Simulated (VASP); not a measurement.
# Mg2Ti3O3 (P6/mmm) in VASP: relaxation of cell and atoms with PBE

Aim: the relaxation of cell and atoms of Mg2Ti3O3 with PBE.

All numbers are computed with VASP 6.6.1; they aren't measurements. Logs are shortened: lines on timing, memory, paths and dates and some standing lists are left out, and cuts for length are marked.

**1. The cell of the first run**

Symmetry: P6/mmm, No. 191, hexagonal system. Conventional cell: a = 4.064 Å, b = 4.064 Å, c = 7.834 Å, α = 90.00°, β = 90.00°, γ = 120.00°. Mg (site symmetry -6m2) has 3 Ti at 2.35 Å and 3 Mg at 2.35 Å within 3.1 Å. Ti (site symmetry 6mm) has 1 Ti at 2.07 Å and 6 O at 2.28 Å within 2.7 Å. Within 3.1 Å of Ti (site symmetry 6/mmm) lie 6 Mg at 2.35 Å and 2 Ti at 2.88 Å. O (site symmetry mmm) has 4 O at 2.03 Å and 4 Ti at 2.28 Å within 2.7 Å.

The cell was generated, and may not be a known phase.

**2. Relaxation of cell and atoms, PBE, collinear spin**

File INCAR:

```
SYSTEM = Mg2Ti3O3
ALGO = Normal ; EDIFF = 1E-7
EDIFFG = -0.08 ; ENCUT = 600
GGA = PE ; IBRION = 2
ISIF = 3 ; ISMEAR = 0
ISPIN = 2 ; LASPH = .TRUE.
LCHARG = .FALSE. ; LMAXMIX = 4
LORBIT = 11 ; LREAL = .FALSE.
LWAVE = .FALSE. ; MAGMOM = 0 0 1 1 1 0 0 0
NELM = 150 ; NSW = 36
PREC = Accurate ; SIGMA = 0.2
```

File KPOINTS:

```
k-points
0
G
  5 5 2
  0 0 0
```

File POSCAR:

```
Mg2Ti3O3
1.0
    4.0636183900      0.0000000000      0.0000000000
   -2.0318091900      3.5191967600      0.0000000000
    0.0000000000      0.0000000000      7.8335404700
Mg Ti O
2 3 3
Direct
    0.3333333300      0.6666666700      0.0000000000
    0.6666666700      0.3333333300      0.0000000000
    0.0000000000      0.0000000000      0.6321286500
    0.0000000000      0.0000000000      0.3678713500
    0.0000000000      0.0000000000      0.0000000000
    0.5000000000      0.0000000000      0.5000000000
    0.0000000000      0.5000000000      0.5000000000
    0.5000000000      0.5000000000      0.5000000000
```

Potentials or basis: VASP PAW PBE potentials, release 64 (Mg, Ti_sv, O).

Run with:

```sh
$ cat potpaw_PBE.64/Mg/POTCAR potpaw_PBE.64/Ti_sv/POTCAR potpaw_PBE.64/O/POTCAR > POTCAR
$ mpirun -np 1 vasp_std > vasp.out
```

OUTCAR:

```text
SYSTEM = Mg2Ti3O3
   EDIFF = 1E-7
   EDIFFG = -0.08
   ENCUT = 600
   GGA = PE
   IBRION = 2
   ISIF = 3
   ISMEAR = 0
   ISPIN = 2
   LASPH = .TRUE.
   LORBIT = 11
   LREAL = .FALSE.
   NELM = 150
   NSW = 36
   PREC = Accurate

 ion  position               nearest neighbor table
   1  0.333  0.667  0.000-   5 2.35   2 2.35   2 2.35   5 2.35   5 2.35   2 2.35
   2  0.667  0.333  0.000-   5 2.35   1 2.35   1 2.35   5 2.35   5 2.35   1 2.35
   3  0.000  0.000  0.632-   4 2.07   6 2.28   6 2.28   7 2.28   7 2.28   8 2.28   8 2.28   5 2.88

   4  0.000  0.000  0.368-   3 2.07   6 2.28   6 2.28   7 2.28   7 2.28   8 2.28   8 2.28   5 2.88

   5  0.000  0.000  0.000-   1 2.35   2 2.35   2 2.35   1 2.35   2 2.35   1 2.35   3 2.88   4 2.88

   6  0.500  0.000  0.500-   3 2.28   4 2.28   3 2.28   4 2.28
   7  0.000  0.500  0.500-   3 2.28   4 2.28   3 2.28   4 2.28
   8  0.500  0.500  0.500-   3 2.28   4 2.28   3 2.28   4 2.28

  LATTYP: Found a hexagonal cell.
 ALAT       =     4.0636183900
 C/A-ratio  =     1.9277254206

  Lattice vectors:

 A1 = (   4.0636183900,   0.0000000000,   0.0000000000)
 A2 = (  -2.0318091900,   3.5191967600,   0.0000000000)
 A3 = (   0.0000000000,   0.0000000000,   7.8335404700)

Analysis of symmetry for initial positions (statically):
=====================================================================
 Subroutine PRICEL returns:
 Original cell was already a primitive cell.

 Routine SETGRP: Setting up the symmetry group for a
 hexagonal supercell.

 Subroutine GETGRP returns: Found 24 space group operations
 (whereof 24 operations were pure point group operations)
 out of a pool of 24 trial point group operations.

The static configuration has the point symmetry D_6h.

Analysis of symmetry for dynamics (positions and initial velocities):
=====================================================================
 Subroutine PRICEL returns:
 Original cell was already a primitive cell.

 Routine SETGRP: Setting up the symmetry group for a
 hexagonal supercell.

 Subroutine GETGRP returns: Found 24 space group operations
 (whereof 24 operations were pure point group operations)
 out of a pool of 24 trial point group operations.

The dynamic configuration has the point symmetry D_6h.

Analysis of structural, dynamic, and magnetic symmetry:
=====================================================================
 Subroutine PRICEL returns:
 Original cell was already a primitive cell.

 Routine SETGRP: Setting up the symmetry group for a
 hexagonal supercell.

 Subroutine GETGRP returns: Found 24 space group operations
 (whereof 24 operations were pure point group operations)
 out of a pool of 24 trial point group operations.

The overall configuration has the point symmetry D_6h.

 Subroutine INISYM returns: Found 24 space group operations
 (whereof 24 operations are pure point group operations),
 and found     1 'primitive' translations

----------------------------------------------------------------------------------------

                                     Primitive cell

  volume of cell :     112.0249

  direct lattice vectors                    reciprocal lattice vectors
     4.063618390  0.000000000  0.000000000     0.246086100  0.142077875  0.000000000
    -2.031809190  3.519196760  0.000000000     0.000000000  0.284155751  0.000000000
     0.000000000  0.000000000  7.833540470     0.000000000  0.000000000  0.127656199

  length of vectors
     4.063618390  4.063618390  7.833540470     0.284155752  0.284155751  0.127656199

  position of ions in fractional coordinates (direct lattice)
     0.333333330  0.666666670  0.000000000
     0.666666670  0.333333330  0.000000000
     0.000000000  0.000000000  0.632128650
     0.000000000  0.000000000  0.367871350
     0.000000000  0.000000000  0.000000000
     0.500000000  0.000000000  0.500000000
     0.000000000  0.500000000  0.500000000
     0.500000000  0.500000000  0.500000000

  ion indices of the primitive-cell ions
   primitive index   ion index
                 1           1
                 2           2
                 3           3
                 4           4
                 5           5
                 6           6
                 7           7
                 8           8

----------------------------------------------------------------------------------------

 KPOINTS: k-points

Automatic generation of k-mesh.
 Grid dimensions read from file:
 generate k-points for:    5    5    2

 Generating k-lattice:

  Cartesian coordinates                     Fractional coordinates (reciprocal lattice)
     0.049217220  0.028415575  0.000000000     0.200000000  0.000000000  0.000000000
     0.000000000  0.056831150  0.000000000     0.000000000  0.200000000  0.000000000
     0.000000000  0.000000000  0.063828099     0.000000000  0.000000000  0.500000000

  Length of vectors
     0.056831150  0.056831150  0.063828099

  Shift w.r.t. Gamma in fractional coordinates (k-lattice)
     0.000000000  0.000000000  0.000000000

 Subroutine IBZKPT returns following result:
 ===========================================

 Found     10 irreducible k-points:

 Following reciprocal coordinates:
            Coordinates               Weight
  0.000000  0.000000  0.000000      1.000000
  0.200000 -0.000000  0.000000      6.000000
  0.400000 -0.000000  0.000000      6.000000
  0.200000  0.200000  0.000000      6.000000
  0.400000  0.200000  0.000000      6.000000
  0.000000  0.000000  0.500000      1.000000
  0.200000 -0.000000  0.500000      6.000000
  0.400000 -0.000000  0.500000      6.000000
  0.200000  0.200000  0.500000      6.000000
  0.400000  0.200000  0.500000      6.000000
   k-points           NKPTS =     10   k-points in BZ     NKDIM =     10   number of bands    NBANDS=     36
   number of dos      NEDOS =    301   number of ions     NIONS =      8
   total plane-waves  NPLWV =  65536
   dimension x,y,z NGX =    32 NGY =   32 NGZ =   64
   dimension x,y,z NGXF=    64 NGYF=   64 NGZF=  128
   ions per type =               2   3   3
   NGX,Y,Z   is equivalent  to a cutoff of  13.09, 13.09, 13.58 a.u.
   NGXF,Y,Z  is equivalent  to a cutoff of  26.18, 26.18, 27.16 a.u.
 SYSTEM =  Mg2Ti3O3
   PREC   = accura    normal or accurate (medium, high low for compatibility)
   ISTART =      0    job   : 0-new  1-cont  2-samecut
   ICHARG =      2    charge: 1-file 2-atom 10-const
   ISPIN  =      2    spin polarized calculation?
   LNONCOLLINEAR =      F non collinear calculations
   LSORBIT =      F    spin-orbit coupling
   LASPH  =      T    aspherical Exc in radial PAW
   ENCUT  =  600.0 eV  44.10 Ry    6.64 a.u.   8.12  8.12 15.65*2*pi/ulx,y,z
   NELM   =    150;   NELMIN=  2; NELMDL= -5     # of ELM steps
   EDIFF  = 0.1E-06   stopping-criterion for ELM
   LREAL  =      F    real-space projection
   EDIFFG = -.8E-01   stopping-criterion for IOM
   NSW    =     36    number of steps for IOM
   IBRION =      2    ionic relax: 0-MD 1-quasi-New 2-CG
   NFREE  =      1    steps in history (QN), initial steepest desc. (CG)
   ISIF   =      3    stress and relaxation
   ISYM   =      2    0-nonsym 1-usesym 2-fastsym
   POTIM  = 0.5000    time-step for ionic-motion
   TEBEG  =    0.0;   TEEND  =   0.0 temperature during run
   PSTRESS=    0.0 pullay stress
   NELECT =      58.0000    total number of electrons
   NUPDOWN=      -1.0000    fix difference up-down
   EMIN   =  10.00;   EMAX   =-10.00  energy-range for DOS
   EFERMI =   0.00;   METHOD = LEGACY
   ISMEAR =     0;   SIGMA  =   0.20  broadening in eV -4-tet -1-fermi 0-gaus
   EFERMI_NEDOS =   21; number of points for ismear=-14 and -15
   IALGO  =     38    algorithm
   IMIX   =      4    mixing-type and parameters
     AMIX     =   0.40;   BMIX     =  1.00
     AMIX_MAG =   1.60;   BMIX_MAG =  1.00
  volume/ion in A,a.u.               =      14.00        94.50
  Fermi-wavevector in a.u.,A,eV,Ry     =   1.314557  2.484152 23.511673  1.728059
  Thomas-Fermi vector in A             =   2.444801
   LORBIT       =     11    0 simple, 1 ext, 2 COOP (PROOUT), +10 PAW based schemes
   GGA     = PE    functional components
   LHFCALC =     F    Hartree Fock is set to
   AEXX    =    0.0000 exact exchange contribution
   IVDW    =     0    specifies the selected vdW correction
   LEPSILON=     F    determine dielectric tensor
   LRPA    =     F    only Hartree local field effects (RPA)
 conjugate gradient relaxation of ions
 spin polarized calculation
 Gauss-broadening in eV      SIGMA  =   0.20
  energy-cutoff  :      600.00
  volume of cell :      112.02
 maximum number of plane-waves:      3758
   NGX = 17   NGY = 17   NGZ = 31

--------------------------------------- Ionic step        1  -------------------------------------------

 number of electron      57.9999989 magnetization       0.0055605

 number of electron      57.9999989 magnetization      -0.0040949

 Free energy of the ion-electron system (eV)
  ---------------------------------------------------
  ext. energy  EPLUGINS =         0.00000000
  ---------------------------------------------------
  free energy    TOTEN  =       -35.32838687 eV

  energy without entropy =      -35.19839572  energy(sigma->0) =      -35.26339129

------------------------ aborting loop because EDIFF is reached ----------------------------------------

  FORCE on cell =-STRESS in cart. coord.  units (eV):
  Direction    XX          YY          ZZ          XY          YZ          ZX
  --------------------------------------------------------------------------------------
  -------------------------------------------------------------------------------------
  Total       26.3663285     26.3663286     -0.3293265      0.0000000     -0.0000000      0.0000000
  in kB      377.0905803    377.0905809     -4.7100189      0.0000005     -0.0000000      0.0000000
  external PRESSURE =     249.8237141 kB  Pullay stress =       0.0000000 kB
[... 1696 lines left out ...]
     35       5.3513      0.00000
     36       5.8376      0.00000

[... ionic steps 4 to 8 ...]

--------------------------------------- Ionic step        9  -------------------------------------------

 number of electron      57.9999986 magnetization       0.4667828

------------------------ aborting loop because EDIFF is reached ----------------------------------------
[... 79 lines left out ...]
--------------------------------------- Ionic step       11  -------------------------------------------

 number of electron      57.9999981 magnetization       0.4879464

 Free energy of the ion-electron system (eV)
  ---------------------------------------------------
  ext. energy  EPLUGINS =         0.00000000
  ---------------------------------------------------
  free energy    TOTEN  =       -38.33410667 eV

  energy without entropy =      -38.19316287  energy(sigma->0) =      -38.26363477

 E-fermi :   4.4033     XC(G=0): -10.0604

 val. band max:        4.3998587122   @ k =   0.2000   0.2000   0.0000
 cond. band min:       4.4113809950   @ k =   0.4000  -0.0000   0.5000
 fundamental gap:      0.0115222828
 Fermi energy:         4.4032760129
[... 818 lines left out ...]
  FREE ENERGIE OF THE ION-ELECTRON SYSTEM (eV)
  ---------------------------------------------------
  free  energy   TOTEN  =       -38.3341066735 eV

  energy  without entropy=      -38.1931628657  energy(sigma->0) =      -38.26363477

 reached required accuracy - stopping structural energy minimisation

 total charge

# of ion       s       p       d       tot
------------------------------------------
    1        0.278   0.191   0.020   0.489
    2        0.278   0.191   0.020   0.489
    3        2.156   6.036   1.990  10.182
    4        2.156   6.036   1.990  10.182
    5        2.286   6.095   2.241  10.622
    6        1.610   3.142   0.000   4.752
    7        1.610   3.142   0.000   4.752
    8        1.610   3.142   0.000   4.752
--------------------------------------------------
tot         11.984  27.974   6.261  46.219

 magnetization (x)

# of ion       s       p       d       tot
------------------------------------------
    1        0.000  -0.000   0.001   0.001
    2        0.000  -0.000   0.001   0.001
    3        0.005   0.008   0.045   0.058
    4        0.005   0.008   0.045   0.058
    5        0.012   0.004   0.278   0.294
    6        0.000  -0.007   0.000  -0.007
    7        0.000  -0.007   0.000  -0.007
    8        0.000  -0.007   0.000  -0.007
--------------------------------------------------
tot          0.023  -0.002   0.369   0.390
```

Wall time 20 min (1 thread of AMD EPYC 9R45 (Zen 5), shared host); peak memory 0.33 GiB.

Results:

| Quantity | Value |
| --- | --- |
| Free energy | -38.3341 eV |
| Relaxed volume | 15.68 Å³/atom |
| Relaxed cell | a = 4.532 Å, b = 4.532 Å, c = 7.051 Å, α = 90.00°, β = 90.00°, γ = 120.00° |
| Space group after relaxing (to 0.1 Å) | P6/mmm (No. 191) |
| Energy gained by relaxing | 375.7 meV/atom |
| Ionic steps | 11 |
| Pressure after relaxing | 0.0 GPa |
| Largest force after relaxing | 0.005 eV/Å |
| Net moment | 0.49 μB per cell |
| Site moments | Mg +0.00; Ti +0.06, +0.29 (each value once); O -0.01 μB |
| Valence electrons inside the program's atomic spheres | Mg 0.49; Ti 10.18, 10.62 (each value once); O 4.75 |

Forces in eV/Å, atoms in the order of the input:
```
Mg   0.000  0.000  0.000
Mg   0.000  0.000  0.000
Ti   0.000  0.000  0.005
Ti   0.000  0.000 -0.005
Ti   0.000  0.000  0.000
O    0.000  0.000  0.000
O    0.000  0.000  0.000
O    0.000  0.000  0.000
```

The path:
| step | energy change (eV) | largest force (eV/Å) | pressure (GPa) | volume (Å³) |
| --- | --- | --- | --- | --- |
| 1 | 0.0000 | 2.5017 | 24.98 | 112.02 |
| 2 | -2.2684 | 0.8261 | -8.40 | 150.18 |
| 3 | -2.6428 | 0.3447 | -2.26 | 136.97 |
| 4 | -2.6433 | 0.3751 | -2.61 | 137.54 |
| 5 | -2.8321 | 0.7232 | -1.48 | 133.78 |
| 6 | -2.8437 | 1.0677 | -1.05 | 132.73 |
| 7 | -2.9434 | 0.7039 | -0.50 | 129.26 |
| 8 | -2.9998 | 0.1773 | 0.95 | 123.75 |
| 9 | -3.0005 | 0.2487 | 0.79 | 124.30 |
| 10 | -3.0037 | 0.1400 | -0.50 | 126.13 |
| 11 | -3.0057 | 0.0052 | -0.02 | 125.43 |

Final structure:
```xyz
8
Lattice="4.5321 0.0000 0.0000 -2.2661 3.9249 0.0000 0.0000 0.0000 7.0510" Properties=species:S:1:pos:R:3 pbc="T T T"
Mg    0.0000    2.6166    0.0000
Mg    2.2661    1.3083    0.0000
Ti    0.0000    0.0000    4.6332
Ti    0.0000    0.0000    2.4178
Ti    0.0000    0.0000    0.0000
O     2.2661    0.0000    3.5255
O    -1.1330    1.9625    3.5255
O     1.1330    1.9625    3.5255
```

Caveat: the k points lie up to 0.45 Å⁻¹ apart in the final cell; a moment this small can come from the mesh or the smearing.
